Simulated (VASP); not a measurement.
Write the native input for VASP 6.6.1 that does the following.

* Task: single point
* Functional: PBEsol
* Potentials or basis: VASP PAW PBE potentials, release 64 (Mg, O)
* Cutoff: 600 eV
* k mesh: 2 × 2 × 2
* Occupations: gaussian, width 0.01 eV
* Spin: no spin polarisation
* Dipole correction: no
* Further INCAR settings: ALGO = Normal; EDIFF = 1e-06; NBANDS = 40

The structure of MgO2 lies in POSCAR:

```
MgO2
1.0
    4.8286124700      0.0000000000      0.0000000000
    0.0000000000      4.8286124700      0.0000000000
    0.0000000000      0.0000000000      4.8286124700
Mg O
4 8
Direct
    0.0000000000      0.0000000000      0.0000000000
    0.5000000000      0.0000000000      0.5000000000
    0.5000000000      0.5000000000      0.0000000000
    0.0000000000      0.5000000000      0.5000000000
    0.5894244400      0.9105755600      0.0894244400
    0.9105755600      0.0894244400      0.5894244400
    0.0894244400      0.5894244400      0.9105755600
    0.4105755600      0.4105755600      0.4105755600
    0.5894244400      0.5894244400      0.5894244400
    0.9105755600      0.4105755600      0.0894244400
    0.0894244400      0.9105755600      0.4105755600
    0.4105755600      0.0894244400      0.9105755600
```

The input as run:

INCAR

```
SYSTEM = MgO2
PREC     = Accurate       ! precision mode
ENCUT    = 600            ! plane-wave cutoff, eV
EDIFF    = 1E-6           ! SCF threshold, eV
ISMEAR   = 0              ! smearing method
SIGMA    = 0.01           ! smearing width, eV
LREAL    = .FALSE.        ! projectors in reciprocal space
LASPH    = .TRUE.         ! aspherical terms in the spheres
NELM     = 120            ! most SCF steps
ALGO     = Normal         ! electronic algorithm
ISIF     = 2              ! what is computed and relaxed
LWAVE    = .FALSE.        ! write WAVECAR
LCHARG   = .FALSE.        ! write CHGCAR
GGA      = PS             ! functional
NBANDS   = 40             ! bands
GGA_COMPAT= .FALSE.
```

KPOINTS

```
Automatic mesh
0
G
  2 2 2
  0 0 0
```

Potentials or basis: VASP PAW PBE potentials, release 64 (Mg, O).

Command:

```console
$ cat potpaw_PBE.64/Mg/POTCAR potpaw_PBE.64/O/POTCAR > POTCAR
$ mpirun -np 1 vasp_std > vasp.out
```

Results of the run:

```yaml
Pressure: 0.2 GPa
Largest_force: 0.189 eV/Å
Band_gap_on_the_k_mesh: 3.91 eV (least direct gap 4.03 eV)
```

Caveat: the k points lie up to 0.65 Å⁻¹ apart; the PAW data sets were made with another functional, which shifts forces and pressure a little.

Wall time 32 s on 1 thread of Intel Xeon 8481C (shared host), peak memory 0.24 GiB.
